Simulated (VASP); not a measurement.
# NbTe (zincblende type) (F-43m) in VASP: a series of runs

The runs below take NbTe (zincblende type) through single point, with LDA.

All numbers are computed with VASP 6.6.1; they aren't measurements. Logs are shortened: lines on timing, memory, paths and dates and some standing lists are left out, and cuts for length are marked.

## (1) The cell of the first run

Symmetry: F-43m, No. 216, cubic system. Conventional cell: a = 4.890 Å, b = 4.890 Å, c = 4.890 Å, α = 90.00°, β = 90.00°, γ = 90.00°. Nb (site symmetry -43m) has 4 Te at 2.12 Å within 2.8 Å. Within 2.8 Å of Te (site symmetry -43m) lie 4 Nb at 2.12 Å.

## (2) Single point, LDA (14.61 Å³/atom)

Contents of INCAR:

```
SYSTEM = NbTe
  ALGO = Normal
  EDIFF = 1E-6
  ENCUT = 500
  GGA_COMPAT = .False.
  ISIF = 2
  ISMEAR = -1
  LASPH = .True.
  LCHARG = .False.
  LREAL = .False.
  LWAVE = .False.
  NBANDS = 16
  NELM = 120
  PREC = Accurate
  SIGMA = 0.1
```

Contents of KPOINTS:

```
k-points
0
Gamma
  12 12 12
  0 0 0
```

Contents of POSCAR:

```
NbTe
1.0
    0.0000000000      2.4448382998      2.4448382998
    2.4448382998      0.0000000000      2.4448382998
    2.4448382998      2.4448382998      0.0000000000
Nb Te
1 1
Direct
    0.0000000000      0.0000000000      0.0000000000
    0.2500000000      0.2500000000      0.2500000000
```

Potentials or basis: VASP PAW LDA potentials, release 64 (Nb_sv, Te).

Launch:

```
$ cat potpaw_LDA.64/Nb_sv/POTCAR potpaw_LDA.64/Te/POTCAR > POTCAR
$ mpirun -np 1 vasp_std > vasp.out
```

OUTCAR:

```text
SYSTEM = NbTe
   EDIFF = 1E-6
   ENCUT = 500
   ISIF = 2
   ISMEAR = -1
   LASPH = .True.
   LREAL = .False.
   NELM = 120
   PREC = Accurate

 ion  position               nearest neighbor table
   1  0.000  0.000  0.000-   2 2.12   2 2.12   2 2.12   2 2.12
   2  0.250  0.250  0.250-   1 2.12   1 2.12   1 2.12   1 2.12

  LATTYP: Found a face centered cubic cell.
 ALAT       =     4.8896765996

  Lattice vectors:

 A1 = (   0.0000000000,   2.4448382998,   2.4448382998)
 A2 = (   2.4448382998,   0.0000000000,   2.4448382998)
 A3 = (   2.4448382998,   2.4448382998,   0.0000000000)

Analysis of symmetry for initial positions (statically):
=====================================================================
 Subroutine PRICEL returns:
 Original cell was already a primitive cell.

 Routine SETGRP: Setting up the symmetry group for a
 face centered cubic supercell.

 Subroutine GETGRP returns: Found 24 space group operations
 (whereof 24 operations were pure point group operations)
 out of a pool of 48 trial point group operations.

The static configuration has the point symmetry T_d .

Analysis of symmetry for dynamics (positions and initial velocities):
=====================================================================
 Subroutine PRICEL returns:
 Original cell was already a primitive cell.

 Routine SETGRP: Setting up the symmetry group for a
 face centered cubic supercell.

 Subroutine GETGRP returns: Found 24 space group operations
 (whereof 24 operations were pure point group operations)
 out of a pool of 48 trial point group operations.

The dynamic configuration has the point symmetry T_d .

 Subroutine INISYM returns: Found 24 space group operations
 (whereof 24 operations are pure point group operations),
 and found     1 'primitive' translations

----------------------------------------------------------------------------------------

                                     Primitive cell

  volume of cell :      29.2267

  direct lattice vectors                    reciprocal lattice vectors
     0.000000000  2.444838300  2.444838300    -0.204512503  0.204512503  0.204512503
     2.444838300  0.000000000  2.444838300     0.204512503 -0.204512503  0.204512503
     2.444838300  2.444838300  0.000000000     0.204512503  0.204512503 -0.204512503

  length of vectors
     3.457523481  3.457523481  3.457523481     0.354226046  0.354226046  0.354226046

  position of ions in fractional coordinates (direct lattice)
     0.000000000  0.000000000  0.000000000
[... 72 lines left out ...]
   ISPIN  =      1    spin polarized calculation?
   LNONCOLLINEAR =      F non collinear calculations
   LSORBIT =      F    spin-orbit coupling
   LASPH  =      T    aspherical Exc in radial PAW
   ENCUT  =  500.0 eV  36.75 Ry    6.06 a.u.   6.30  6.30  6.30*2*pi/ulx,y,z
   NELM   =    120;   NELMIN=  2; NELMDL= -5     # of ELM steps
   EDIFF  = 0.1E-05   stopping-criterion for ELM
   LREAL  =      F    real-space projection
   EDIFFG = 0.1E-04   stopping-criterion for IOM
   NSW    =      0    number of steps for IOM
   IBRION =     -1    ionic relax: 0-MD 1-quasi-New 2-CG
   NFREE  =      0    steps in history (QN), initial steepest desc. (CG)
   ISIF   =      2    stress and relaxation
   ISYM   =      2    0-nonsym 1-usesym 2-fastsym
   POTIM  = 0.5000    time-step for ionic-motion
   TEBEG  =    0.0;   TEEND  =   0.0 temperature during run
   PSTRESS=    0.0 pullay stress
   NELECT =      19.0000    total number of electrons
   NUPDOWN=      -1.0000    fix difference up-down
   EMIN   =  10.00;   EMAX   =-10.00  energy-range for DOS
   EFERMI =   0.00;   METHOD = LEGACY
   ISMEAR =    -1;   SIGMA  =   0.10  broadening in eV -4-tet -1-fermi 0-gaus
   EFERMI_NEDOS =   21; number of points for ismear=-14 and -15
   IALGO  =     38    algorithm
   IMIX   =      4    mixing-type and parameters
     AMIX     =   0.40;   BMIX     =  1.00
     AMIX_MAG =   1.60;   BMIX_MAG =  1.00
  volume/ion in A,a.u.               =      14.61        98.62
  Fermi-wavevector in a.u.,A,eV,Ry     =   1.418184  2.679979 27.364658  2.011246
  Thomas-Fermi vector in A             =   2.539336
   LORBIT       =      0    0 simple, 1 ext, 2 COOP (PROOUT), +10 PAW based schemes
   GGA     = CA    functional components
   LHFCALC =     F    Hartree Fock is set to
   AEXX    =    0.0000 exact exchange contribution
   IVDW    =     0    specifies the selected vdW correction
   LEPSILON=     F    determine dielectric tensor
   LRPA    =     F    only Hartree local field effects (RPA)
 non-spin polarized calculation
  energy-cutoff  :      500.00
  volume of cell :       29.23
 maximum number of plane-waves:       754
 NGX is ok and might be reduce to    28

 number of electron      19.0000001 magnetization

 Free energy of the ion-electron system (eV)
  ---------------------------------------------------
  ext. energy  EPLUGINS =         0.00000000
  ---------------------------------------------------
  free energy    TOTEN  =        -1.79593186 eV

  energy without entropy =       -1.72325469  energy(sigma->0) =       -1.75959328

 E-fermi :  16.7550     XC(G=0): -13.1954

 val. band max:       16.7226475248   @ k =   0.4167   0.1667   0.0833
 cond. band min:      16.7639754993   @ k =   0.4167   0.1667   0.0000
 fundamental gap:      0.0413279746
 Fermi energy:        16.7549985344

 k-point     1 :       0.0000    0.0000    0.0000
  band No.  band energies     occupation
      1     -37.4181      2.00000
      2     -13.9364      2.00000
      3     -13.9364      2.00000
      4     -13.9364      2.00000
      5       1.4716      2.00000
      6      10.7049      2.00000
[... 433 lines left out ...]
      3     -14.2275      2.00000
      4     -14.1177      2.00000
      5       4.2074      2.00000
      6      10.0778      2.00000
[... 8 lines left out ...]
     15      28.8820      0.00000
     16      29.4023      0.00000

 [... further k-points ...]
[... 5 lines left out ...]
  --------------------------------------------------------------------------------------
  -------------------------------------------------------------------------------------
  Total       42.4911163     42.4911163     42.4911163     -0.0000000     -0.0000000     -0.0000000
  in kB     2329.3154434   2329.3154434   2329.3154434     -0.0000000     -0.0000000     -0.0000000
  external PRESSURE =    2329.3154434 kB  Pullay stress =       0.0000000 kB

 VOLUME and BASIS-vectors are now :
 -----------------------------------------------------------------------------
  energy-cutoff  :      500.00
  volume of cell :       29.23
      direct lattice vectors                 reciprocal lattice vectors
     0.000000000  2.444838300  2.444838300    -0.204512503  0.204512503  0.204512503
     2.444838300  0.000000000  2.444838300     0.204512503 -0.204512503  0.204512503
     2.444838300  2.444838300  0.000000000     0.204512503  0.204512503 -0.204512503

 POSITION                                       TOTAL-FORCE (eV/Angst)
 -----------------------------------------------------------------------------------
      0.00000      0.00000      0.00000        -0.000000     -0.000000      0.000000
      1.22242      1.22242      1.22242         0.000000      0.000000     -0.000000
 -----------------------------------------------------------------------------------
    total drift:                                0.000000      0.000000      0.000000

  FREE ENERGIE OF THE ION-ELECTRON SYSTEM (eV)
  ---------------------------------------------------
  free  energy   TOTEN  =        -1.7959318606 eV

  energy  without entropy=       -1.7232546945  energy(sigma->0) =       -1.75959328
```

OSZICAR:

```text
N       E                     dE             d eps       ncg     rms          rms(c)
DAV:   1     0.192181350001E+03    0.19218E+03   -0.95587E+03  2304   0.113E+03
DAV:   2     0.687248205963E+01   -0.18531E+03   -0.17788E+03  2784   0.402E+02
DAV:   3    -0.168865527317E+01   -0.85611E+01   -0.83235E+01  3376   0.766E+01
DAV:   4    -0.220671398197E+01   -0.51806E+00   -0.51716E+00  3312   0.181E+01
DAV:   5    -0.222059072216E+01   -0.13877E-01   -0.13872E-01  3592   0.274E+00    0.242E+01
DAV:   6    -0.189883721340E+01    0.32175E+00   -0.20363E-01  3032   0.279E+00    0.149E+01
DAV:   7    -0.180055891213E+01    0.98278E-01   -0.26889E-01  3208   0.282E+00    0.849E-01
DAV:   8    -0.179606395640E+01    0.44950E-02   -0.24914E-02  3208   0.144E+00    0.468E-01
DAV:   9    -0.179594078092E+01    0.12318E-03   -0.20808E-03  3328   0.415E-01    0.688E-02
DAV:  10    -0.179593011586E+01    0.10665E-04   -0.15298E-04  3368   0.120E-01    0.539E-02
DAV:  11    -0.179593211798E+01   -0.20021E-05   -0.11350E-05  3552   0.376E-02    0.259E-02
DAV:  12    -0.179593186056E+01    0.25742E-06   -0.56997E-07  2352   0.631E-03
   1 F= -.17959319E+01 E0= -.17595933E+01  d E =-.726772E-01
```

stdout:

```text
POSCAR found type information on POSCAR NbTe
 POSCAR found :  2 types and       2 ions
 scaLAPACK will be used
 LDA part: xc-table for (Slater(with rela. corr.)+CA(PZ))
 , standard interpolation
 POSCAR, INCAR and KPOINTS ok, starting setup
 FFT: planning ... GRIDC
 FFT: planning ... GRID_SOFT
 FFT: planning ... GRID
 WAVECAR not read
 entering main loop
```

Run time: 32 s. Hardware: 1 thread of Intel Xeon 8481C, shared host; peak memory 0.16 GiB.

What came out:

```yaml
Free_energy: -1.7959 eV
Pressure: 232.9 GPa
Band_gap_on_the_k_mesh: zero (an odd number of electrons rules out a gap without spin polarisation)
```

Caveat: the cell stands under pressure; spin-orbit coupling is left out, which moves the levels of the heavy elements; an odd number of electrons without spin polarisation forces a metal; a magnetic or distorted state may lie lower.

## (3) Single point, LDA (19.87 Å³/atom)

This run uses another cell than the first one, of 19.87 Å³/atom.

Contents of INCAR:

```
  ALGO = Normal
  EDIFF = 1E-6
  ENCUT = 500
  GGA_COMPAT = F
  ISIF = 2
  ISMEAR = -1
  LASPH = T
  LCHARG = F
  LREAL = F
  LWAVE = F
  NBANDS = 16
  NELM = 120
  PREC = Accurate
  SIGMA = 0.1
```

Contents of KPOINTS:

```
k-points
0
Gamma
  12 12 12
```

Contents of POSCAR:

```
NbTe
1.0
    0.0000000000      2.7087137347      2.7087137347
    2.7087137347      0.0000000000      2.7087137347
    2.7087137347      2.7087137347      0.0000000000
Nb Te
1 1
Direct
    0.0000000000      0.0000000000      0.0000000000
    0.2500000000      0.2500000000      0.2500000000
```

Potentials or basis: VASP PAW LDA potentials, release 64 (Nb_sv, Te).

Launch:

```
$ cat potpaw_LDA.64/Nb_sv/POTCAR potpaw_LDA.64/Te/POTCAR > POTCAR
$ mpirun -np 1 vasp_std > vasp.out
```

Wall time 34 s (1 thread of Intel Xeon 8481C, shared host); peak memory 0.17 GiB.

It converged, with:

- Free energy: -10.7185 eV
- Pressure: 70.4 GPa
- Band gap on the k mesh: zero (an odd number of electrons rules out a gap without spin polarisation)

Levels at points of the mesh, in eV from the Fermi level:
```csv
k point,band 6,band 7,band 8,band 9,band 10,band 11,band 12,band 13
"(0.00, 0.00, 0.00)",-5.03,-5.03,-5.03,-0.35,-0.35,3.02,5.98,5.98
"(0.50, 0.00, 0.00)",-6.00,-4.50,-4.50,0.11,0.11,0.49,3.59,3.59
"(0.50, 0.50, 0.00)",-6.93,-3.02,-3.02,-2.12,0.44,0.98,1.13,1.13
```

Caveat: the cell stands under pressure; spin-orbit coupling is left out, which moves the levels of the heavy elements; an odd number of electrons without spin polarisation forces a metal; a magnetic or distorted state may lie lower.

## (4) Single point, LDA (19.87 Å³/atom)

This run uses another cell than the first one, of 19.87 Å³/atom.

Contents of INCAR:

```
PREC     = Accurate       # precision mode
ENCUT    = 500            # plane-wave cutoff, eV
EDIFF    = 1E-6           # SCF threshold, eV
ISMEAR   = -1             # smearing method
SIGMA    = 0.1            # smearing width, eV
LREAL    = F              # projectors in reciprocal space
LASPH    = T              # aspherical terms in the spheres
NELM     = 120            # most SCF steps
ALGO     = Normal         # electronic algorithm
ISIF     = 2              # what is computed and relaxed
LWAVE    = F              # write WAVECAR
LCHARG   = F              # write CHGCAR
GGA      = CA             # functional
NBANDS   = 16             # bands
GGA_COMPAT= F
```

Contents of KPOINTS:

```
regular mesh
0
Gamma
  12 12 12
```

POSCAR is that of step 3.

Launch:

```
$ cat potpaw_LDA.64/Nb_sv/POTCAR potpaw_LDA.64/Te/POTCAR > POTCAR
$ mpirun -np 1 vasp_std > vasp.out
```

It took 44 s on 1 thread of Intel Xeon 8481C, shared host; peak memory 0.17 GiB.

The run converged. Its results:

| Quantity | Value |
| --- | --- |
| Free energy | -10.7185 eV |
| Pressure | 70.4 GPa |
| Band gap on the k mesh | zero (an odd number of electrons rules out a gap without spin polarisation) |

Levels at points of the mesh, in eV from the Fermi level:
```csv
k point,band 6,band 7,band 8,band 9,band 10,band 11,band 12,band 13
"(0.00, 0.00, 0.00)",-5.03,-5.03,-5.03,-0.35,-0.35,3.02,5.98,5.98
"(0.50, 0.00, 0.00)",-6.00,-4.50,-4.50,0.11,0.11,0.49,3.59,3.59
"(0.50, 0.50, 0.00)",-6.93,-3.02,-3.02,-2.12,0.44,0.98,1.13,1.13
```

Caveat: the cell stands under pressure; spin-orbit coupling is left out, which moves the levels of the heavy elements; an odd number of electrons without spin polarisation forces a metal; a magnetic or distorted state may lie lower.

The gap in the log of VASP goes by the Fermi energy; the results here count the filled bands.